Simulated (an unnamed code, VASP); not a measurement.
**Cr in VASP and in the unnamed code**

```xyz
1
Lattice="0.0000 1.8089 1.8089 1.8089 0.0000 1.8089 1.8089 1.8089 0.0000" Properties=species:S:1:pos:R:3 pbc="T T T"
Cr    0.0000    0.0000    0.0000
```

Alike in both runs: task single point; functional PBE; k mesh 20 × 20 × 20; occupations gaussian, width 0.05 eV; non-collinear spin, spin-orbit coupling.

|  | VASP | unnamed code |
| --- | --- | --- |
| version | VASP 6.6.1 | unnamed code |
| potentials or method | VASP PAW PBE potentials, release 64 (Cr_pv) | plane waves, PAW |
| plane-wave cutoff (eV) | 500 | 420 |
| valence electrons in the cell | 12 | 14 |

|  | VASP | unnamed code | unnamed code less VASP |
| --- | --- | --- | --- |
| pressure (GPa) | 0.1 | 0.7 | +0.59 |
| net moment per atom (μB) | 0.00 | 0.00 | 0.000 |

VASP's potentials hold 12 valence electrons a cell and the unnamed code's 14, so a difference there can come from the potentials and not from the codes. The unnamed code's warnings: seeded moment not kept, stress scf threshold loose.
